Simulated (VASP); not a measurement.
# NiO (F-43m) in VASP: a series of runs, part 2 of 2

VASP 6.6.1. Earlier steps stand in the parts before.

## 4. Single point, HSE06, collinear spin, ferromagnetic start

File POSCAR:

```
NiO
1.0
    0.0000000000      2.0621708800      2.0621708800
    2.0621708800      0.0000000000      2.0621708800
    2.0621708800      2.0621708800      0.0000000000
Ni O
1 1
Direct
    0.0000000000      0.0000000000      0.0000000000
    0.7500000000      0.7500000000      0.7500000000
```

File INCAR.step1:

```
PREC = Accurate
ENCUT = 520
EDIFF = 1E-5
ISMEAR = -1
SIGMA = 0.05
LREAL = F
LASPH = T
NELM = 150
ALGO = Normal
ISIF = 2
LWAVE = T
ISPIN = 2
MAGMOM = 1 0
LORBIT = 11
LMAXMIX = 4
GGA = PE
NBANDS = 19
KPAR = 2
```

File INCAR.step2:

```
PREC = Accurate
ENCUT = 520
EDIFF = 1E-6
ISMEAR = -1
SIGMA = 0.05
LREAL = F
LASPH = T
NELM = 150
ALGO = Normal
ISIF = 2
LWAVE = F
LCHARG = T
ISPIN = 2
MAGMOM = 1 0
LORBIT = 11
LMAXMIX = 4
GGA = PE
LHFCALC = T
HFSCREEN = 0.2079
PRECFOCK = Normal
LVHAR = T
ISTART = 1
NBANDS = 19
KPAR = 2
```

File KPOINTS:

```
Automatic mesh
0
Gamma
  6 6 6
```

Run with:

```
cat potpaw_PBE.64/Ni/POTCAR potpaw_PBE.64/O/POTCAR > POTCAR
cp INCAR.step1 INCAR
mpirun -np 2 vasp_std > vasp.out
cp INCAR.step2 INCAR
mpirun -np 2 vasp_std > vasp.out
```

Run time: 32 min. Hardware: 2 MPI ranks of Intel Xeon Platinum 8259CL at 2.50GHz (Skylake/Cascade Lake), shared host; peak memory 0.25 GiB.

It converged, with:

```
Free energy                                           : -14.3428 eV
Pressure                                              : 64.6 GPa
Band gap on the k mesh                                : zero (filled and empty bands overlap)
Net moment                                            : 2.00 μB per cell
Site moments                                          : Ni +1.62; O +0.36 μB
Valence electrons inside the program's atomic spheres : Ni 9.72; O 5.18
```

Levels at points of the mesh, in eV from the Fermi level:
Spin up:
| k point | band 5 | band 6 | band 7 | band 8 | band 9 | band 10 | band 11 | band 12 | band 13 | band 14 |
| --- | --- | --- | --- | --- | --- | --- | --- | --- | --- | --- |
| (0.00, 0.00, 0.00) | -6.28 | -6.28 | -1.86 | -1.86 | -1.86 | 0.89 | 16.45 | 16.45 | 16.45 | 23.19 |
| (0.50, 0.00, 0.00) | -6.35 | -6.19 | -6.19 | -3.12 | -3.12 | 7.12 | 8.71 | 15.70 | 15.70 | 20.83 |
| (0.50, 0.50, 0.00) | -7.23 | -5.86 | -5.19 | -5.19 | -4.86 | 5.72 | 11.87 | 13.69 | 17.69 | 17.69 |
Spin down:
```tsv
k point	band 3	band 4	band 5	band 6	band 7	band 8	band 9	band 10	band 11	band 12
(0.00, 0.00, 0.00)	-8.47	-8.47	-4.89	-4.89	1.00	3.04	3.04	3.04	16.68	16.68
(0.50, 0.00, 0.00)	-8.30	-8.30	-4.23	-4.23	-1.46	1.35	1.35	7.39	9.43	16.06
(0.50, 0.50, 0.00)	-7.49	-7.49	-4.41	-3.42	-3.37	-0.21	-0.21	7.04	12.15	14.47
```

Caveat: the k points lie up to 0.44 Å⁻¹ apart, too coarse for converged energies and pressures of a metal; the PAW data sets were made with another functional, which shifts forces and pressure a little; a cell with one magnetic atom can't hold antiferromagnetic order, which such compounds often take.

## 5. Single point, PBE-based screened hybrid with 25 % exact exchange, collinear spin, ferromagnetic start

POSCAR is that of step 4.

INCAR.step1 is that of step 4.

Changes to INCAR.step2 since step 4:

```diff
@@ -2,3 +2,3 @@
 ENCUT = 520
-EDIFF = 1E-6
+EDIFF = 1E-7
 ISMEAR = -1
@@ -18,3 +18,4 @@
 LHFCALC = T
-HFSCREEN = 0.2079
+AEXX = 0.25
+HFSCREEN = 0.3
 PRECFOCK = Normal
```

File KPOINTS:

```
regular mesh
0
Gamma
  6 6 6
```

Potentials or basis: VASP PAW PBE potentials, release 64 (Ni, O).

Run with:

```
cat potpaw_PBE.64/Ni/POTCAR potpaw_PBE.64/O/POTCAR > POTCAR
cp INCAR.step1 INCAR
mpirun -np 2 vasp_std > vasp.out
cp INCAR.step2 INCAR
mpirun -np 2 vasp_std > vasp.out
```

OUTCAR:

```text
PREC = Accurate
   ENCUT = 520
   EDIFF = 1E-7
   ISMEAR = -1
   LREAL = F
   LASPH = T
   NELM = 150
   ISIF = 2
   ISPIN = 2
   LORBIT = 11
   GGA = PE
   LHFCALC = T
   AEXX = 0.25
   HFSCREEN = 0.3
   PRECFOCK = Normal
   ISTART = 1

 ion  position               nearest neighbor table
   1  0.000  0.000  0.000-   2 1.79   2 1.79   2 1.79   2 1.79
   2  0.750  0.750  0.750-   1 1.79   1 1.79   1 1.79   1 1.79

  LATTYP: Found a face centered cubic cell.
 ALAT       =     4.1243417600

  Lattice vectors:

 A1 = (   0.0000000000,   2.0621708800,   2.0621708800)
 A2 = (   2.0621708800,   0.0000000000,   2.0621708800)
 A3 = (   2.0621708800,   2.0621708800,   0.0000000000)

Analysis of symmetry for initial positions (statically):
=====================================================================
 Subroutine PRICEL returns:
 Original cell was already a primitive cell.

[... 549 lines left out ...]
      2       1.2893      1.00000
      3       1.2893      1.00000
      4       1.2893      1.00000
      5       4.8948      1.00000
      6       4.8950      1.00000
[... 329 lines left out ...]
      6       6.0957      1.00000
[... 11 lines left out ...]
     18      44.1949      0.00000
     19      44.4006      0.00000

------------------------ aborting loop because EDIFF is reached ----------------------------------------

  FORCE on cell =-STRESS in cart. coord.  units (eV):
  Direction    XX          YY          ZZ          XY          YZ          ZX
  --------------------------------------------------------------------------------------
  -------------------------------------------------------------------------------------
  Total        7.0868372      7.0868372      7.0868372      0.0000000      0.0000000      0.0000000
  in kB      647.3797270    647.3797270    647.3797270      0.0000000      0.0000000      0.0000000
  external PRESSURE =     647.3797270 kB  Pullay stress =       0.0000000 kB

 VOLUME and BASIS-vectors are now :
 -----------------------------------------------------------------------------
  energy-cutoff  :      520.00
  volume of cell :       17.54
      direct lattice vectors                 reciprocal lattice vectors
     0.000000000  2.062170880  2.062170880    -0.242462933  0.242462933  0.242462933
     2.062170880  0.000000000  2.062170880     0.242462933 -0.242462933  0.242462933
     2.062170880  2.062170880  0.000000000     0.242462933  0.242462933 -0.242462933

 POSITION                                       TOTAL-FORCE (eV/Angst)
 -----------------------------------------------------------------------------------
      0.00000      0.00000      0.00000        -0.000000     -0.000000     -0.000000
      3.09326      3.09326      3.09326         0.000000      0.000000      0.000000
 -----------------------------------------------------------------------------------
    total drift:                                0.000009      0.000003      0.000009

  FREE ENERGIE OF THE ION-ELECTRON SYSTEM (eV)
  ---------------------------------------------------
  free  energy   TOTEN  =       -13.9291306727 eV

  energy  without entropy=      -13.9177931468  energy(sigma->0) =      -13.92346191

 total charge

# of ion       s       p       d       tot
------------------------------------------
    1        0.506   0.801   8.417   9.723
    2        1.561   3.623   0.000   5.185
--------------------------------------------------
tot          2.067   4.424   8.417  14.908

 magnetization (x)

# of ion       s       p       d       tot
------------------------------------------
    1       -0.008   0.044   1.587   1.623
    2        0.023   0.338   0.000   0.361
--------------------------------------------------
tot          0.014   0.382   1.587   1.983
```

OSZICAR.step1:

```text
N       E                     dE             d eps       ncg     rms          rms(c)
DAV:   1     0.888056706213E+02    0.88806E+02   -0.70021E+03  1280   0.104E+03
DAV:   2    -0.826620158853E+01   -0.97072E+02   -0.84403E+02  1245   0.244E+02
DAV:   3    -0.134482264187E+02   -0.51820E+01   -0.49701E+01  1366   0.581E+01
DAV:   4    -0.134956662552E+02   -0.47440E-01   -0.47398E-01  1314   0.530E+00
DAV:   5    -0.134964023095E+02   -0.73605E-03   -0.73603E-03  1372   0.654E-01    0.230E+01
DAV:   6    -0.121505004448E+02    0.13459E+01   -0.13456E+01  1394   0.693E+01    0.202E+01
DAV:   7    -0.108764455513E+02    0.12741E+01   -0.50614E+00  1431   0.501E+01    0.964E+00
DAV:   8    -0.108384136871E+02    0.38032E-01   -0.16086E-01  1469   0.455E+00    0.422E+00
DAV:   9    -0.108363842152E+02    0.20295E-02   -0.11062E-02  1583   0.956E-01    0.779E-01
DAV:  10    -0.108358497197E+02    0.53450E-03   -0.17561E-03  1586   0.693E-01    0.110E-01
DAV:  11    -0.108359651121E+02   -0.11539E-03   -0.22992E-04  1366   0.147E-01    0.660E-02
DAV:  12    -0.108360542329E+02   -0.89121E-04   -0.47909E-05  1332   0.103E-01    0.624E-02
DAV:  13    -0.108360564249E+02   -0.21920E-05   -0.17378E-05  1284   0.675E-02
   1 F= -.10836056E+02 E0= -.10827473E+02  d E =-.171674E-01  mag=     0.8600
```

It took 36 min on 2 MPI ranks of Intel Xeon Platinum 8259CL at 2.50GHz (Skylake/Cascade Lake), shared host; peak memory 0.25 GiB.

Results:

* Free energy: -13.9291 eV
* Pressure: 64.7 GPa
* Band gap on the k mesh: zero (filled and empty bands overlap)
* Net moment: 2.00 μB per cell
* Site moments: Ni +1.62; O +0.36 μB
* Valence electrons inside the program's atomic spheres: Ni 9.72; O 5.18

Caveat: the k points lie up to 0.44 Å⁻¹ apart, too coarse for converged energies and pressures of a metal; the PAW data sets were made with another functional, which shifts forces and pressure a little; a cell with one magnetic atom can't hold antiferromagnetic order, which such compounds often take.

## 6. The runs side by side

```csv
level,cell,share of exact exchange,screening parameter,gap on the mesh (eV),pressure (GPa),moment (μB)
HF,"a = 2.916 Å, angles 60.0°, 2 atoms",1,-,5.42,79.4,2.00
PBEsol-based screened hybrid with 25 % exact exchange,"a = 3.109 Å, angles 60.0°, 2 atoms",0.25,0.207 1/Å,none,0.6,2.00
HSE06,"a = 2.916 Å, angles 60.0°, 2 atoms",0.25,0.2079 1/Å,none,64.6,2.00
PBE-based screened hybrid with 25 % exact exchange,"a = 2.916 Å, angles 60.0°, 2 atoms",0.25,0.3 1/Å,none,64.7,2.00
```

Alike in all rows: task single point; potentials or basis VASP PAW PBE potentials, release 64 (Ni, O); spin collinear, ferromagnetic start; k mesh 6 × 6 × 6; cutoff (eV) 520; smearing fermi-dirac 0.05 eV.

Caveats: all runs use coarse meshes; the PAW data sets were made with another functional, which shifts forces and pressure a little; a cell with one magnetic atom can't hold antiferromagnetic order, which such compounds often take.

Absolute energies hang on the potentials; compare differences alone.
